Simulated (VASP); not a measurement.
A run of VASP 6.6.1 is set up as follows.

File INCAR:

```
SYSTEM = CrO2
PREC     = Accurate       ! precision mode
ENCUT    = 520            ! plane-wave cutoff, eV
EDIFF    = 1E-6           ! SCF threshold, eV
ISMEAR   = -1             ! smearing method
SIGMA    = 0.01           ! smearing width, eV
LREAL    = .FALSE.        ! projectors in reciprocal space
LASPH    = .TRUE.         ! aspherical terms in the spheres
NELM     = 60             ! most SCF steps
ALGO     = Normal         ! electronic algorithm
ISIF     = 2              ! what is computed and relaxed
LWAVE    = .FALSE.        ! write WAVECAR
LCHARG   = .FALSE.        ! write CHGCAR
GGA      = PS             ! functional
NBANDS   = 33             ! bands
```

Contents of KPOINTS:

```
Automatic mesh
0
G
  18 18 4
  0 0 0
```

Contents of POSCAR:

```
CrO2
1.0
    2.5875545350      0.0000000000      0.0000000000
   -1.2937772675      2.2408879610      0.0000000000
    0.0000000000      0.0000000000     10.9624474644
Cr O
2 4
Direct
    0.6666666667      0.3333333333      0.2500000000
    0.3333333333      0.6666666667      0.7500000000
    0.6666666667      0.3333333333      0.6452127640
    0.3333333333      0.6666666667      0.3547872360
    0.6666666667      0.3333333333      0.8547872360
    0.3333333333      0.6666666667      0.1452127640
```

Potentials or basis: VASP PAW PBE potentials, release 64 (Cr_pv, O).

Launch:

```bash
$ cat potpaw_PBE.64/Cr_pv/POTCAR potpaw_PBE.64/O/POTCAR > POTCAR
$ mpirun -np 1 vasp_std > vasp.out
```

Problem. Estimate the band gap on the k mesh.

Solution. 0.31 eV (least direct gap 1.57 eV).

Problem. Predict the largest force.

Solution. 0.122 eV/Å.

Problem. Estimate the pressure.

Solution. 1.1 GPa.

Forces on the atoms (eV/Å):
```
Cr   0.000  0.000  0.000
Cr   0.000  0.000  0.000
O    0.000  0.000 -0.122
O    0.000  0.000  0.122
O    0.000  0.000  0.122
O    0.000  0.000 -0.122
```

Caveat: semilocal functionals underestimate gaps, and a narrow one can read as zero; the PAW data sets were made with another functional, which shifts forces and pressure a little; the run has no spin polarisation. Spin polarisation is off, so any magnetic state and its effect on volume and gap are missing.

Timing: the PBEsol single point behind this (6 atoms in its input) took 1.9 min on one MPI rank of Intel Xeon 6975P-C (Granite Rapids). The host was shared with other jobs, which can slow a run.
